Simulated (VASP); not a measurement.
# BeS in VASP: further runs

The runs below take BeS through single point, with HSE06, PBE.

All numbers are computed with VASP 6.6.1; they aren't measurements. Logs are shortened: lines on timing, memory, paths and dates and some standing lists are left out, and cuts for length are marked.

## Step 1: The cell of the first run

The structure is tetragonal, space group I-4m2 (No. 119). Conventional cell: a = 3.443 Å, b = 3.443 Å, c = 4.820 Å, α = 90.00°, β = 90.00°, γ = 90.00°. Within 2.8 Å of Be (site symmetry -4m2) lie 4 S at 2.10 Å. Within 2.8 Å of S (site symmetry -4m2) lie 4 Be at 2.10 Å.

## Step 2: Single point, HSE06 (uniaxial z strain -1.0%)

Contents of POSCAR:

```
BeS
1.0
    0.0000000000      2.4343062282      2.4099631659
    2.4343062282      0.0000000000      2.4099631659
    2.4343062282      2.4343062282      0.0000000000
Be S
1 1
Direct
    0.0000000000      0.0000000000      0.0000000000
    0.2500000000      0.2500000000      0.2500000000
```

Contents of INCAR.step1:

```
PREC     = Accurate       # precision mode
ENCUT    = 520            # plane-wave cutoff, eV
EDIFF    = 1E-5           # SCF threshold, eV
ISMEAR   = 0              # smearing method
SIGMA    = 0.01           # smearing width, eV
LREAL    = F              # projectors in reciprocal space
LASPH    = T              # aspherical terms in the spheres
NELM     = 60             # most SCF steps
ALGO     = Normal         # electronic algorithm
ISIF     = 2              # what is computed and relaxed
LWAVE    = T              # write WAVECAR
LCHARG   = F              # write CHGCAR
NBANDS   = 11             # bands
GGA      = PE             # functional
```

Contents of INCAR.step2:

```
PREC     = Accurate       # precision mode
ENCUT    = 520            # plane-wave cutoff, eV
EDIFF    = 1E-6           # SCF threshold, eV
ISMEAR   = 0              # smearing method
SIGMA    = 0.01           # smearing width, eV
LREAL    = F              # projectors in reciprocal space
LASPH    = T              # aspherical terms in the spheres
NELM     = 60             # most SCF steps
ALGO     = Normal         # electronic algorithm
ISIF     = 2              # what is computed and relaxed
LWAVE    = F              # write WAVECAR
LCHARG   = F              # write CHGCAR
GGA      = PE             # functional
LHFCALC  = T              # exact exchange
HFSCREEN = 0.2079         # screening, 1/A
PRECFOCK = Normal       
NBANDS   = 11             # bands
ISTART   = 1
```

Contents of KPOINTS:

```
Automatic mesh
0
Gamma
  6 6 6
```

Potentials or basis: VASP PAW PBE potentials, release 64 (Be, S).

Launch:

```
cat potpaw_PBE.64/Be/POTCAR potpaw_PBE.64/S/POTCAR > POTCAR
cp INCAR.step1 INCAR
mpirun -np 1 vasp_std > vasp.out
cp INCAR.step2 INCAR
mpirun -np 1 vasp_std > vasp.out
```

OUTCAR:

```text
PREC = Accurate
   ENCUT = 520
   EDIFF = 1E-6
   ISMEAR = 0
   LREAL = F
   LASPH = T
   NELM = 60
   ISIF = 2
   GGA = PE
   LHFCALC = T
   HFSCREEN = 0.2079
   PRECFOCK = Normal
   ISTART = 1

 ion  position               nearest neighbor table
   1  0.000  0.000  0.000-   2 2.10   2 2.10   2 2.10   2 2.10
   2  0.250  0.250  0.250-   1 2.10   1 2.10   1 2.10   1 2.10

  LATTYP: Found a body centered tetragonal cell.
 ALAT       =     3.4426288829
 C/A-ratio  =     1.4000714267

  Lattice vectors:

 A1 = (   0.0000000000,  -2.4343062282,  -2.4099631659)
 A2 = (   0.0000000000,   2.4343062282,  -2.4099631659)
 A3 = (   2.4343062282,   0.0000000000,   2.4099631659)

Analysis of symmetry for initial positions (statically):
=====================================================================
 Subroutine PRICEL returns:
 Original cell was already a primitive cell.

 Routine SETGRP: Setting up the symmetry group for a
 body centered tetragonal supercell.

 Subroutine GETGRP returns: Found  8 space group operations
 (whereof  8 operations were pure point group operations)
 out of a pool of 16 trial point group operations.

The static configuration has the point symmetry D_2d.

Analysis of symmetry for dynamics (positions and initial velocities):
=====================================================================
 Subroutine PRICEL returns:
 Original cell was already a primitive cell.

 Routine SETGRP: Setting up the symmetry group for a
 body centered tetragonal supercell.

 Subroutine GETGRP returns: Found  8 space group operations
 (whereof  8 operations were pure point group operations)
 out of a pool of 16 trial point group operations.

The dynamic configuration has the point symmetry D_2d.

 Subroutine INISYM returns: Found  8 space group operations
 (whereof  8 operations are pure point group operations),
 and found     1 'primitive' translations

----------------------------------------------------------------------------------------

                                     Primitive cell

  volume of cell :      28.5621

  direct lattice vectors                    reciprocal lattice vectors
     0.000000000  2.434306228  2.409963166    -0.205397330  0.205397330  0.207472051
     2.434306228  0.000000000  2.409963166     0.205397330 -0.205397330  0.207472051
     2.434306228  2.434306228  0.000000000     0.205397330  0.205397330 -0.207472051

  length of vectors
     3.425458987  3.425458987  3.442628883     0.356960472  0.356960472  0.356960472

  position of ions in fractional coordinates (direct lattice)
     0.000000000  0.000000000  0.000000000
     0.250000000  0.250000000  0.250000000

  ion indices of the primitive-cell ions
   primitive index   ion index
                 1           1
                 2           2

----------------------------------------------------------------------------------------

 KPOINTS: Automatic mesh

Automatic generation of k-mesh.
 Grid dimensions read from file:
 generate k-points for:    6    6    6

 Generating k-lattice:

  Cartesian coordinates                     Fractional coordinates (reciprocal lattice)
    -0.034232888  0.034232888  0.034578675     0.166666667  0.000000000  0.000000000
     0.034232888 -0.034232888  0.034578675     0.000000000  0.166666667  0.000000000
     0.034232888  0.034232888 -0.034578675     0.000000000  0.000000000  0.166666667

  Length of vectors
     0.059493412  0.059493412  0.059493412

  Shift w.r.t. Gamma in fractional coordinates (k-lattice)
     0.000000000  0.000000000  0.000000000

 Subroutine IBZKPT returns following result:
 ===========================================

 Found     30 irreducible k-points:

 Following reciprocal coordinates:
            Coordinates               Weight
  0.000000  0.000000  0.000000      1.000000
  0.166667  0.000000  0.000000      8.000000
  0.333333  0.000000  0.000000      8.000000
  0.500000  0.000000  0.000000      4.000000
  0.166667  0.166667  0.000000      2.000000
  0.333333  0.166667  0.000000      8.000000
[... 16 lines left out ...]
[... 40 lines left out ...]

 Free energy of the ion-electron system (eV)
  ---------------------------------------------------
  ext. energy  EPLUGINS =         0.00000000
  ---------------------------------------------------
  free energy    TOTEN  =       -11.38779713 eV

  energy without entropy =      -11.38779713  energy(sigma->0) =      -11.38779713

 E-fermi :   3.6793     XC(G=0):  -8.0835

 val. band max:        3.5422122822   @ k =   0.0000   0.0000   0.0000
 cond. band min:       7.5060041492   @ k =   0.5000   0.5000   0.0000
 fundamental gap:      3.9637918670
 Fermi energy:         3.6792995858

 k-point     1 :       0.0000    0.0000    0.0000
  band No.  band energies     occupation
      1     -11.5699      2.00000
      2       3.4878      2.00000
      3       3.4878      2.00000
      4       3.5422      2.00000
      5      10.3640      0.00000
      6      10.3762      0.00000
      7      10.3762      0.00000
      8      10.5570      0.00000
      9      17.6577      0.00000
     10      17.8875      0.00000
     11      19.7689      0.00000

 k-point     2 :       0.1667    0.0000    0.0000
  band No.  band energies     occupation
      1     -11.2280      2.00000
      2       1.4745      2.00000
      3       3.1316      2.00000
      4       3.1869      2.00000
      5      10.2487      0.00000
      6      10.9713      0.00000
      7      10.9769      0.00000
      8      12.6666      0.00000
      9      16.7012      0.00000
     10      16.8458      0.00000
     11      19.4350      0.00000

 k-point     3 :       0.3333    0.0000    0.0000
  band No.  band energies     occupation
      1     -10.3735      2.00000
      2      -1.4764      2.00000
      3       2.5687      2.00000
      4       2.6533      2.00000
      5      10.1526      0.00000
      6      11.3639      0.00000
      7      11.4426      0.00000
      8      15.3023      0.00000
      9      17.5772      0.00000
     10      17.5957      0.00000
     11      19.1659      0.00000
[... 267 lines left out ...]
 k-point    23 :       0.3333    0.0000    0.3333
  band No.  band energies     occupation
      1      -9.9848      2.00000
      2      -0.7437      2.00000
      3       1.1722      2.00000
      4       1.1938      2.00000
      5       8.3710      0.00000
      6      10.2337      0.00000
      7      15.2597      0.00000
      8      15.4616      0.00000
      9      17.9877      0.00000
     10      20.1606      0.00000
     11      22.7754      0.00000

 k-point    24 :       0.5000   -0.0000    0.3333
  band No.  band energies     occupation
      1      -9.3866      2.00000
      2      -1.6606      2.00000
      3       0.0414      2.00000
      4       1.0121      2.00000
      5       8.6080      0.00000
      6      10.8949      0.00000
      7      15.7260      0.00000
      8      15.9322      0.00000
      9      19.3688      0.00000
     10      20.4347      0.00000
     11      21.6576      0.00000

 [... further k-points ...]

------------------------ aborting loop because EDIFF is reached ----------------------------------------

  FORCE on cell =-STRESS in cart. coord.  units (eV):
  Direction    XX          YY          ZZ          XY          YZ          ZX
  --------------------------------------------------------------------------------------
  -------------------------------------------------------------------------------------
  Total       -0.0754229     -0.0754229      0.1059890      0.0000000      0.0000000      0.0000000
  in kB       -4.2308049     -4.2308049      5.9453941      0.0000000      0.0000000      0.0000000
  external PRESSURE =      -0.8387386 kB  Pullay stress =       0.0000000 kB

 VOLUME and BASIS-vectors are now :
 -----------------------------------------------------------------------------
  energy-cutoff  :      520.00
  volume of cell :       28.56
      direct lattice vectors                 reciprocal lattice vectors
     0.000000000  2.434306228  2.409963166    -0.205397330  0.205397330  0.207472051
     2.434306228  0.000000000  2.409963166     0.205397330 -0.205397330  0.207472051
     2.434306228  2.434306228  0.000000000     0.205397330  0.205397330 -0.207472051

 POSITION                                       TOTAL-FORCE (eV/Angst)
 -----------------------------------------------------------------------------------
      0.00000      0.00000      0.00000         0.000000      0.000000      0.000000
      1.21715      1.21715      1.20498        -0.000000     -0.000000     -0.000000
 -----------------------------------------------------------------------------------
    total drift:                               -0.000000      0.000000     -0.000000

  FREE ENERGIE OF THE ION-ELECTRON SYSTEM (eV)
  ---------------------------------------------------
  free  energy   TOTEN  =       -11.3877971297 eV

  energy  without entropy=      -11.3877971297  energy(sigma->0) =      -11.38779713
```

Run time: 14 min. Hardware: 1 thread of Intel Xeon Platinum 8259CL at 2.50GHz (Skylake/Cascade Lake), shared host; peak memory 0.26 GiB.

Results:

```
Free energy            : -11.3878 eV
Pressure               : -0.1 GPa
Band gap on the k mesh : 3.96 eV (least direct gap 6.82 eV)
```

Stress tensor (GPa, compression positive):
```
-0.42  0.00  0.00
 0.00 -0.42  0.00
 0.00  0.00  0.59
```

Caveat: the cell differs from its parent crystal (uniaxial z strain -1.0%); the PAW data sets were made with another functional, which shifts forces and pressure a little.

## Step 3: Single point, HSE06 (epitaxial 111 strain +4.0%)

Contents of POSCAR:

```
BeS
1.0
   -0.0876173026      2.4440611748      2.4440611748
    2.4440611748     -0.0876173026      2.4440611748
    2.4440611748      2.4440611748     -0.0876173026
Be S
1 1
Direct
   -0.0014494791     -0.0014494791     -0.0014494791
    0.2514494791      0.2514494791      0.2514494791
```

Contents of INCAR.step1:

```
PREC = Accurate
ENCUT = 520
EDIFF = 1E-5
ISMEAR = 0
SIGMA = 0.01
LREAL = False
LASPH = True
NELM = 100
ALGO = Normal
ISIF = 2
LWAVE = True
NBANDS = 11
GGA = PE
```

Contents of INCAR.step2:

```
PREC = Accurate
ENCUT = 520
EDIFF = 1E-6
ISMEAR = 0
SIGMA = 0.01
LREAL = False
LASPH = True
NELM = 100
ALGO = Normal
ISIF = 2
LWAVE = False
LCHARG = True
GGA = PE
LHFCALC = True
HFSCREEN = 0.2079
PRECFOCK = Normal
LELF = True
LVHAR = True
NBANDS = 11
ISTART = 1
```

KPOINTS is that of step 2.

Potentials or basis: VASP PAW PBE potentials, release 64 (Be, S).

Launch:

```
cat potpaw_PBE.64/Be/POTCAR potpaw_PBE.64/S/POTCAR > POTCAR
cp INCAR.step1 INCAR
mpirun -np 1 vasp_std > vasp.out
cp INCAR.step2 INCAR
mpirun -np 1 vasp_std > vasp.out
```

Wall time 16 min (1 thread of Intel Xeon Platinum 8259CL at 2.50GHz (Skylake/Cascade Lake), shared host); peak memory 0.26 GiB.

The run converged. Its results:

- Free energy: -11.3138 eV
- Pressure: -6.3 GPa
- Band gap on the k mesh: 3.99 eV (least direct gap 5.96 eV)

Stress tensor (GPa, compression positive):
```
-6.30  2.67  2.67
 2.67 -6.30  2.67
 2.67  2.67 -6.30
```

Levels at points of the mesh, in eV from the valence-band top:
| k point | band 1 | band 2 | band 3 | band 4 | band 5 | band 6 | band 7 | band 8 |
| --- | --- | --- | --- | --- | --- | --- | --- | --- |
| (0.00, 0.00, 0.00) | -14.75 | -0.27 | -0.27 | 0.00 | 5.96 | 6.47 | 6.47 | 7.46 |
| (0.50, 0.00, 0.00) | -13.25 | -6.04 | -1.14 | -1.06 | 6.25 | 7.46 | 7.93 | 12.01 |
| (0.50, 0.50, 0.00) | -12.65 | -5.32 | -2.99 | -2.56 | 3.99 | 5.87 | 13.44 | 13.72 |
| (0.50, 0.50, 0.50) | -12.97 | -6.00 | -1.45 | -1.45 | 5.72 | 7.34 | 7.34 | 11.77 |

Caveat: the cell differs from its parent crystal (epitaxial 111 strain +4.0%); the cell stands under tension; the PAW data sets were made with another functional, which shifts forces and pressure a little. A k mesh can miss the band edges.

## Step 4: Single point, PBE (uniaxial z strain -1.0%)

Contents of INCAR:

```
PREC = Accurate
ENCUT = 520
EDIFF = 1E-6
ISMEAR = -1
SIGMA = 0.02
LREAL = F
LASPH = T
NELM = 100
ALGO = Normal
ISIF = 2
LWAVE = F
LCHARG = F
GGA = PE
NBANDS = 11
```

Contents of KPOINTS:

```
regular mesh
0
Gamma
  10 10 10
```

Contents of POSCAR:

```
BeS
1.0
    0.0000000000      2.4343062282      2.4099631659
    2.4343062282      0.0000000000      2.4099631659
    2.4343062282      2.4343062282      0.0000000000
Be S
1 1
Direct
    0.0000000000      0.0000000000      0.0000000000
    0.2500000000      0.2500000000      0.2500000000
```

Launch:

```
cat potpaw_PBE.64/Be/POTCAR potpaw_PBE.64/S/POTCAR > POTCAR
mpirun -np 1 vasp_std > vasp.out
```

It took 14 s on 1 thread of Intel Xeon 6975P-C (Granite Rapids), shared host; peak memory 0.17 GiB.

It converged, with:

```
Free energy            : -10.0110 eV
Pressure               : 1.4 GPa
Band gap on the k mesh : 3.03 eV (least direct gap 5.63 eV)
```

Stress tensor (GPa, compression positive):
```
1.09 0.00 0.00
0.00 1.09 0.00
0.00 0.00 2.05
```

Levels at points of the mesh, in eV from the valence-band top:
```csv
k point,band 1,band 2,band 3,band 4,band 5,band 6,band 7,band 8,band 9
"(0.00, 0.00, 0.00)",-13.72,-0.05,-0.05,0.00,5.63,5.64,5.64,5.84,12.67
"(0.50, 0.00, 0.00)",-12.11,-5.81,-1.11,-1.02,5.43,6.48,6.58,11.17,14.83
"(0.50, 0.50, 0.00)",-11.54,-5.00,-2.72,-2.72,3.03,4.82,12.74,12.74,15.59
"(0.50, 0.00, 0.50)",-11.59,-5.07,-2.65,-2.64,3.11,4.92,12.71,12.75,15.46
```

Caveat: the cell differs from its parent crystal (uniaxial z strain -1.0%).

## Step 5: Single point, PBE (uniaxial x strain -2.5%)

Contents of INCAR:

```
ALGO = Normal
EDIFF = 1E-6
ENCUT = 520
GGA = PE
ISIF = 2
ISMEAR = -1
LASPH = T
LCHARG = F
LREAL = F
LWAVE = F
NBANDS = 11
NELM = 60
PREC = Accurate
SIGMA = 0.02
```

Contents of KPOINTS:

```
k-points
0
Gamma
  10 10 10
```

Contents of POSCAR:

```
BeS
1.0
    0.0000000000      2.4343062282      2.4343062282
    2.3734485725      0.0000000000      2.4343062282
    2.3734485725      2.4343062282      0.0000000000
Be S
1 1
Direct
    0.0000000000      0.0000000000      0.0000000000
    0.2500000000      0.2500000000      0.2500000000
```

Launch:

```
cat potpaw_PBE.64/Be/POTCAR potpaw_PBE.64/S/POTCAR > POTCAR
mpirun -np 1 vasp_std > vasp.out
```

Run time: 17 s. Hardware: 1 thread of Intel Xeon 6975P-C (Granite Rapids), shared host; peak memory 0.16 GiB.

It converged, with:

| Property | Result |
| --- | --- |
| Free energy | -10.0020 eV |
| Pressure | 2.9 GPa |
| Band gap on the k mesh | 2.86 eV (least direct gap 5.56 eV) |

Stress tensor (GPa, compression positive):
```
4.53 0.00 0.00
0.00 2.16 0.00
0.00 0.00 2.16
```

Levels at points of the mesh, in eV from the valence-band top:
| k point | band 1 | band 2 | band 3 | band 4 | band 5 | band 6 | band 7 | band 8 |
| --- | --- | --- | --- | --- | --- | --- | --- | --- |
| (0.00, 0.00, 0.00) | -13.87 | -0.13 | -0.13 | 0.00 | 5.56 | 5.59 | 5.59 | 5.91 |
| (0.50, 0.00, 0.00) | -12.22 | -5.96 | -1.25 | -1.02 | 5.40 | 6.36 | 6.63 | 11.19 |
| (0.50, 0.50, 0.00) | -11.71 | -5.23 | -2.73 | -2.68 | 3.06 | 4.90 | 12.71 | 12.84 |
| (0.00, 0.50, 0.50) | -11.59 | -5.06 | -2.91 | -2.91 | 2.86 | 4.66 | 12.81 | 12.81 |

Caveat: the cell differs from its parent crystal (uniaxial x strain -2.5%). A k mesh can miss the band edges.

## Step 6: Single point, PBE (epitaxial 111 strain +4.0%)

Contents of INCAR:

```
SYSTEM = BeS
ALGO = Normal
EDIFF = 1E-7
ENCUT = 520
GGA = PE
ISIF = 2
ISMEAR = -1
LASPH = .True.
LCHARG = .False.
LREAL = .False.
LWAVE = .False.
NBANDS = 11
NELM = 80
PREC = Accurate
SIGMA = 0.02
```

Contents of KPOINTS:

```
k-points
0
Gamma
  10 10 10
  0 0 0
```

Contents of POSCAR:

```
BeS
1.0
   -0.0876173026      2.4440611748      2.4440611748
    2.4440611748     -0.0876173026      2.4440611748
    2.4440611748      2.4440611748     -0.0876173026
Be S
1 1
Direct
   -0.0014494791     -0.0014494791     -0.0014494791
    0.2514494791      0.2514494791      0.2514494791
```

Potentials or basis: VASP PAW PBE potentials, release 64 (Be, S).

Launch:

```
cat potpaw_PBE.64/Be/POTCAR potpaw_PBE.64/S/POTCAR > POTCAR
mpirun -np 1 vasp_std > vasp.out
```

It took 26 s on 1 thread of Intel Xeon 6975P-C (Granite Rapids), shared host; peak memory 0.17 GiB.

The run converged. Its results:

- Free energy: -9.9587 eV
- Pressure: -4.8 GPa
- Largest force: 0.016 eV/Å
- Band gap on the k mesh: 3.05 eV (least direct gap 4.83 eV)

Forces in eV/Å, atoms in the order of the input:
```
Be  -0.009 -0.009 -0.009
S    0.009  0.009  0.009
```

Stress tensor (GPa, compression positive):
```
-4.79  2.59  2.59
 2.59 -4.79  2.59
 2.59  2.59 -4.79
```

Levels at points of the mesh, in eV from the valence-band top:
| k point | band 1 | band 2 | band 3 | band 4 | band 5 | band 6 | band 7 | band 8 | band 9 |
| --- | --- | --- | --- | --- | --- | --- | --- | --- | --- |
| (0.00, 0.00, 0.00) | -13.39 | -0.27 | -0.27 | 0.00 | 4.83 | 5.29 | 5.29 | 6.23 | 12.50 |
| (0.50, 0.00, 0.00) | -12.04 | -5.51 | -1.07 | -0.98 | 5.13 | 6.27 | 6.70 | 10.65 | 13.85 |
| (0.50, 0.50, 0.00) | -11.50 | -4.83 | -2.77 | -2.35 | 3.05 | 4.83 | 11.76 | 12.01 | 14.42 |
| (0.50, 0.50, 0.50) | -11.79 | -5.46 | -1.36 | -1.36 | 4.63 | 6.15 | 6.15 | 10.47 | 14.50 |

Caveat: the cell differs from its parent crystal (epitaxial 111 strain +4.0%); the cell stands under tension.

## Step 7: Summary

```csv
level,cell,k mesh,smearing,grid for exact exchange (PRECFOCK),share of exact exchange,screening parameter,gap on the mesh (eV),pressure (GPa)
HSE06,"a = 3.425, b = 3.425, c = 3.443 Å, angles 59.8, 59.8, 60.3°, 2 atoms",6 × 6 × 6,gaussian 0.01 eV,Normal,0.25,0.2079 1/Å,3.96,-0.1
HSE06,"a = 3.458 Å, angles 62.4°, 2 atoms",6 × 6 × 6,gaussian 0.01 eV,Normal,0.25,0.2079 1/Å,3.99,-6.3
PBE,"a = 3.425, b = 3.425, c = 3.443 Å, angles 59.8, 59.8, 60.3°, 2 atoms",10 × 10 × 10,fermi-dirac 0.02 eV,-,-,-,3.03,1.4
PBE,"a = 3.443, b = 3.400, c = 3.400 Å, angles 60.8, 59.6, 59.6°, 2 atoms",10 × 10 × 10,fermi-dirac 0.02 eV,-,-,-,2.86,2.9
PBE,"a = 3.458 Å, angles 62.4°, 2 atoms",10 × 10 × 10,fermi-dirac 0.02 eV,-,-,-,3.05,-4.8
```

Alike in all rows: task single point; potentials or basis VASP PAW PBE potentials, release 64 (Be, S); no spin polarisation; cutoff (eV) 520.

Caveats: the PAW data sets were made with another functional, which shifts forces and pressure a little (at least some runs); the cell stands under tension (at least some runs).

Absolute energies hang on the potentials; compare differences alone.
